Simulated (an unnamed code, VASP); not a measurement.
One calculation of S3O, two programs

```
S O
1.0
     2.96534    0.00000    0.00000
     0.00000    5.71423    0.00000
     0.00000    0.00000    4.06961
S O
3 1
Direct
  0.00000 0.00000 0.50000
  0.50000 0.50000 0.77537
  0.50000 0.50000 0.22463
  0.00000 0.00000 0.00000
```

Change from the starting cell: species swapped into the Mn3Fe type (Pmmm, No. 47).

Alike in both runs: functional PBE; dispersion D3(BJ); k mesh 6 × 4 × 4; occupations gaussian, width 0.1 eV; collinear spin.

The unnamed code relaxed the structure, and its values are those at the end. VASP's run is a single point on that final structure, the one shown.

```csv
,VASP,unnamed code
version,VASP 6.6.1,unnamed code
potentials or method,"VASP PAW PBE potentials, release 64 (S, O)","scalar-relativistic, plane waves, PAW"
plane-wave cutoff (eV),520,420
valence electrons in the cell,24,24
```

VASP gave:

```
gap on the k mesh at the Fermi level (eV) : none
pressure (GPa)                            : -0.4
rms of the force components (eV/Å)        : 0.136
net moment per atom (μB)                  : 0.00
```

Problem. What did the unnamed code give for the same quantities?

Solution. gap on the k mesh at the Fermi level (eV): none; pressure (GPa): 0.1; rms of the force components (eV/Å): 0.003; net moment per atom (μB): 0.00.

A gap of «none» marks a metal or a gap that the smearing closes. One of these differences is far larger than is usual between the two programs; its cause wasn't traced. The unnamed code's warnings: seeded moment not kept.

The k mesh is coarse, so the values compare programs but aren't converged.

Run times:

- unnamed code: 7.4 min of wall time on 1 thread of an Intel Xeon at 2.5 GHz (Skylake/Cascade Lake), started by `dft run input.yaml --threads 1 --pin off --max-ram 2560MiB --backend cpu --events-out ev --progress --plain --runs-dir out`.

Each time is that of a single run on a shared host, so it is rough. The unnamed code's time covers its whole relaxation, of 25 steps. The unnamed code was a development build. These times show the scale of the cost.
